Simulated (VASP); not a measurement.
# Li2O: single point with PBEsol

The system is Li2O.

```xyz
3
Lattice="-0.0462 2.2864 2.2864 2.2864 -0.0462 2.2864 2.2864 2.2864 -0.0462" Properties=species:S:1:pos:R:3 pbc="T T T"
Li    1.1317    1.1317    1.1317
Li    3.3950    3.3950    3.3950
O     0.0000    0.0000    0.0000
```

This cell differs from its parent crystal: equal xy, yz and zx shear strains of -2 %.

```yaml
Program: VASP 6.6.1
Task: single point
Functional: PBEsol
Potentials_or_basis: VASP PAW PBE potentials, release 64 (Li_sv, O)
Cutoff: 750 eV
k_mesh: 9 × 9 × 9
Occupations: fermi-dirac, width 0.03 eV
Spin: no spin polarisation
```

* Pressure: -1.8 GPa
* Largest force: 0.017 eV/Å
* Band gap on the k mesh: 4.88 eV (least direct gap 5.10 eV)

Forces on the atoms (eV/Å):
```
Li   0.010  0.010  0.010
Li  -0.010 -0.010 -0.010
O    0.000  0.000  0.000
```

Stress tensor (GPa, compression positive):
```
-1.85  1.16  1.16
 1.16 -1.85  1.16
 1.16  1.16 -1.85
```

Levels at points of the mesh, in eV from the valence-band top:
| k point | band 4 | band 5 | band 6 | band 7 | band 8 | band 9 |
| --- | --- | --- | --- | --- | --- | --- |
| (0.00, 0.00, 0.00) | -0.07 | -0.07 | 0.00 | 5.10 | 11.56 | 11.56 |

Wall time 38 s on 1 thread of Intel(R) Xeon(R) Platinum 8259CL CPU @ 2.50GHz (Skylake/Cascade Lake) (shared host), peak memory 0.18 GiB.

Caveat: the cell differs from its parent crystal (equal xy, yz and zx shear strains of -2 %); the PAW data sets were made with another functional, which shifts forces and pressure a little. A k mesh can miss the band edges.
